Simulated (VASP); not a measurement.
# CuO2 (Fd-3m) in VASP: relaxation of cell and atoms with r2SCAN

Aim: the relaxation of cell and atoms of CuO2 with r2SCAN.

Program: VASP 6.6.1. These are calculated values, not measurements. Logs are shortened: lines on timing, memory, paths and dates and some standing lists are left out, and cuts for length are marked.

## 1. The cell of the first run

The structure is cubic, space group Fd-3m (No. 227). The conventional cell has a = 8.084 Å, b = 8.084 Å, c = 8.084 Å, α = 90.00°, β = 90.00°, γ = 90.00°. Cu (site symmetry -43m) has 4 O at 1.75 Å within 2.3 Å. Within 2.3 Å of O (site symmetry -3m) lie 2 Cu at 1.75 Å.

## 2. Relaxation of cell and atoms, r2SCAN

File POSCAR:

```
CuO2
1.0
    0.0000000000      4.0419026821      4.0419026821
    4.0419026821      0.0000000000      4.0419026821
    4.0419026821      4.0419026821      0.0000000000
Cu O
2 4
Direct
    0.0000000000      0.0000000000      0.0000000000
    0.2500000000      0.2500000000      0.2500000000
    0.1250000000      0.1250000000      0.1250000000
    0.6250000000      0.1250000000      0.1250000000
    0.1250000000      0.1250000000      0.6250000000
    0.1250000000      0.6250000000      0.1250000000
```

File INCAR.step1:

```
SYSTEM = CuO2
  PREC = Accurate
  ENCUT = 660
  ISMEAR = 0
  SIGMA = 0.1
  LREAL = .False.
  LASPH = .True.
  NELM = 120
  GGA = PE
  ALGO = Normal
  EDIFF = 1E-5
  LWAVE = .True.
  LCHARG = .False.
  GGA_COMPAT = .False.
  IBRION = 2
  ISIF = 3
  EDIFFG = -0.005
  NELMIN = 4
  NSW = 100
```

File INCAR.step2:

```
SYSTEM = CuO2
  PREC = Accurate
  ENCUT = 660
  EDIFF = 1E-7
  ISMEAR = 0
  SIGMA = 0.1
  LREAL = .False.
  LASPH = .True.
  NELM = 120
  ALGO = Normal
  ISIF = 3
  LWAVE = .False.
  LCHARG = .False.
  METAGGA = R2SCAN
  LMIXTAU = .True.
  IBRION = 2
  NSW = 100
  EDIFFG = -0.01
  ISTART = 1
  GGA_COMPAT = .False.
  NELMIN = 4
```

File KPOINTS:

```
regular mesh
0
Gamma
  8 8 8
  0 0 0
```

Potentials or basis: VASP PAW PBE potentials, release 64 (Cu, O).

Launch:

```console
$ cat potpaw_PBE.64/Cu/POTCAR potpaw_PBE.64/O/POTCAR > POTCAR
$ cp INCAR.step1 INCAR
$ mpirun -np 1 vasp_std > vasp.out
$ cp INCAR.step2 INCAR
$ mpirun -np 1 vasp_std > vasp.out
```

OUTCAR:

```text
SYSTEM = CuO2
   PREC = Accurate
   ENCUT = 660
   EDIFF = 1E-7
   ISMEAR = 0
   LREAL = .False.
   LASPH = .True.
   NELM = 120
   ISIF = 3
   METAGGA = R2SCAN
   IBRION = 2
   NSW = 100
   EDIFFG = -0.01
   ISTART = 1
   NELMIN = 4

 ion  position               nearest neighbor table
   1  0.000  0.000  0.000-   3 1.75   4 1.75   5 1.75   6 1.75
   2  0.250  0.250  0.250-   3 1.75   4 1.75   5 1.75   6 1.75
   3  0.125  0.125  0.125-   1 1.75   2 1.75
   4  0.625  0.125  0.125-   1 1.75   2 1.75
   5  0.125  0.125  0.625-   1 1.75   2 1.75
   6  0.125  0.625  0.125-   1 1.75   2 1.75

  LATTYP: Found a face centered cubic cell.
 ALAT       =     8.0838053642

  Lattice vectors:

 A1 = (   0.0000000000,   4.0419026821,   4.0419026821)
 A2 = (   4.0419026821,   0.0000000000,   4.0419026821)
 A3 = (   4.0419026821,   4.0419026821,   0.0000000000)

Analysis of symmetry for initial positions (statically):
=====================================================================
 Subroutine PRICEL returns:
 Original cell was already a primitive cell.

 Routine SETGRP: Setting up the symmetry group for a
 face centered cubic supercell.

 Subroutine GETGRP returns: Found 48 space group operations
 (whereof 24 operations were pure point group operations)
 out of a pool of 48 trial point group operations.

The static configuration has the point symmetry T_d .
 The point group associated with its full space group is O_h .

Analysis of symmetry for dynamics (positions and initial velocities):
=====================================================================
 Subroutine PRICEL returns:
 Original cell was already a primitive cell.

 Routine SETGRP: Setting up the symmetry group for a
 face centered cubic supercell.

 Subroutine GETGRP returns: Found 48 space group operations
 (whereof 24 operations were pure point group operations)
 out of a pool of 48 trial point group operations.

The dynamic configuration has the point symmetry T_d .
 The point group associated with its full space group is O_h .

 Subroutine INISYM returns: Found 48 space group operations
 (whereof 24 operations are pure point group operations),
 and found     1 'primitive' translations

[... 104 lines left out ...]
   EDIFFG = -.1E-01   stopping-criterion for IOM
   NSW    =    100    number of steps for IOM
   IBRION =      2    ionic relax: 0-MD 1-quasi-New 2-CG
   NFREE  =      1    steps in history (QN), initial steepest desc. (CG)
   ISIF   =      3    stress and relaxation
   ISYM   =      2    0-nonsym 1-usesym 2-fastsym
   POTIM  = 0.5000    time-step for ionic-motion
   TEBEG  =    0.0;   TEEND  =   0.0 temperature during run
   PSTRESS=    0.0 pullay stress
   NELECT =      46.0000    total number of electrons
   NUPDOWN=      -1.0000    fix difference up-down
   EMIN   =  10.00;   EMAX   =-10.00  energy-range for DOS
   EFERMI =   0.00;   METHOD = LEGACY
   ISMEAR =     0;   SIGMA  =   0.10  broadening in eV -4-tet -1-fermi 0-gaus
   EFERMI_NEDOS =   21; number of points for ismear=-14 and -15
   IALGO  =     38    algorithm
   IMIX   =      4    mixing-type and parameters
     AMIX     =   0.40;   BMIX     =  1.00
     AMIX_MAG =   1.60;   BMIX_MAG =  1.00
  volume/ion in A,a.u.               =      22.01       148.54
  Fermi-wavevector in a.u.,A,eV,Ry     =   1.151856  2.176693 18.051838  1.326773
  Thomas-Fermi vector in A             =   2.288511
   LORBIT       =      0    0 simple, 1 ext, 2 COOP (PROOUT), +10 PAW based schemes
   METAGGA = R2SCAN    functional components
   LHFCALC =     F    Hartree Fock is set to
   AEXX    =    0.0000 exact exchange contribution
   IVDW    =     0    specifies the selected vdW correction
   LEPSILON=     F    determine dielectric tensor
   LRPA    =     F    only Hartree local field effects (RPA)
 conjugate gradient relaxation of ions
 non-spin polarized calculation
 Gauss-broadening in eV      SIGMA  =   0.10
  energy-cutoff  :      660.00
  volume of cell :      132.06
 maximum number of plane-waves:      5113
   NGX = 23   NGY = 23   NGZ = 23

--------------------------------------- Ionic step        1  -------------------------------------------

 number of electron      46.0000009 magnetization

 Free energy of the ion-electron system (eV)
  ---------------------------------------------------
  ext. energy  EPLUGINS =         0.00000000
  ---------------------------------------------------
  free energy    TOTEN  =       -43.46221634 eV

  energy without entropy =      -43.41337339  energy(sigma->0) =      -43.43779487

------------------------ aborting loop because EDIFF is reached ----------------------------------------

  FORCE on cell =-STRESS in cart. coord.  units (eV):
  Direction    XX          YY          ZZ          XY          YZ          ZX
  --------------------------------------------------------------------------------------
  -------------------------------------------------------------------------------------
  Total        0.6319314      0.6319314      0.6319314      0.0000000      0.0000000     -0.0000000
  in kB        7.6664268      7.6664268      7.6664268      0.0000000      0.0000000     -0.0000000
  external PRESSURE =       7.6664268 kB  Pullay stress =       0.0000000 kB
[... 67 lines left out ...]
--------------------------------------- Ionic step        3  -------------------------------------------

 number of electron      46.0000012 magnetization

 Free energy of the ion-electron system (eV)
  ---------------------------------------------------
  ext. energy  EPLUGINS =         0.00000000
  ---------------------------------------------------
  free energy    TOTEN  =       -43.46557933 eV

  energy without entropy =      -43.41472780  energy(sigma->0) =      -43.44015356

 E-fermi :  -3.3304     XC(G=0):  -6.9713

 val. band max:       -3.3379934977   @ k =  -0.3750   0.2500   0.1250
 cond. band min:      -3.3248746537   @ k =   0.1250   0.0000   0.0000
 fundamental gap:      0.0131188440
 Fermi energy:        -3.3304092717

 k-point     1 :       0.0000    0.0000    0.0000
  band No.  band energies     occupation
      1     -21.9124      2.00000
      2     -21.1732      2.00000
      3     -21.1732      2.00000
      4     -21.1732      2.00000
      5      -9.4230      2.00000
      6      -9.4120      2.00000
[... 709 lines left out ...]
     26      -2.2276      0.00000
     27       5.1667      0.00000

 [... further k-points ...]

------------------------ aborting loop because EDIFF is reached ----------------------------------------

  FORCE on cell =-STRESS in cart. coord.  units (eV):
  Direction    XX          YY          ZZ          XY          YZ          ZX
  --------------------------------------------------------------------------------------
  -------------------------------------------------------------------------------------
  Total       -0.0269384     -0.0269384     -0.0269384     -0.0000000     -0.0000000     -0.0000000
  in kB       -0.3233666     -0.3233666     -0.3233666     -0.0000000     -0.0000000     -0.0000000
  external PRESSURE =      -0.3233666 kB  Pullay stress =       0.0000000 kB
[... 21 lines left out ...]
  FREE ENERGIE OF THE ION-ELECTRON SYSTEM (eV)
  ---------------------------------------------------
  free  energy   TOTEN  =       -43.4655793265 eV

  energy  without entropy=      -43.4147278011  energy(sigma->0) =      -43.44015356

 reached required accuracy - stopping structural energy minimisation
```

It took 50 min on 1 thread of Oxide Virtual Turin-like, shared host; peak memory 0.41 GiB.

What came out:

| Quantity | Value |
| --- | --- |
| Free energy | -43.4656 eV |
| Relaxed volume | 22.25 Å³/atom |
| Relaxed cell | a = 5.736 Å, b = 5.736 Å, c = 5.736 Å, α = 60.00°, β = 60.00°, γ = 60.00° |
| Space group after relaxing (to 0.1 Å) | Fd-3m (No. 227) |
| Energy gained by relaxing | 0.6 meV/atom |
| Ionic steps | 3 |
| Pressure after relaxing | 0.0 GPa |
| Band gap on the k mesh | zero (bands 23 and 24 overlap by 0.17 eV) |

The path:
```
step  energy change (eV)  largest force (eV/Å)  pressure (GPa)  volume (Å³)
   1              0.0000                0.0000            0.77       132.06
   2             -0.0027                0.0000           -0.34       134.09
   3             -0.0034                0.0000           -0.03       133.47
```

Final structure:
```
Cu O
1.0
     0.00000    4.05620    4.05620
     4.05620    0.00000    4.05620
     4.05620    4.05620    0.00000
Cu O
2 4
Direct
  0.00000 0.00000 0.00000
  0.25000 0.25000 0.25000
  0.12500 0.12500 0.12500
  0.62500 0.12500 0.12500
  0.12500 0.12500 0.62500
  0.12500 0.62500 0.12500
```

Caveat: the PAW data sets were made with another functional, which shifts forces and pressure a little; semilocal functionals often make such compounds metallic where correlation or magnetic order opens a gap, which also shifts bond lengths.
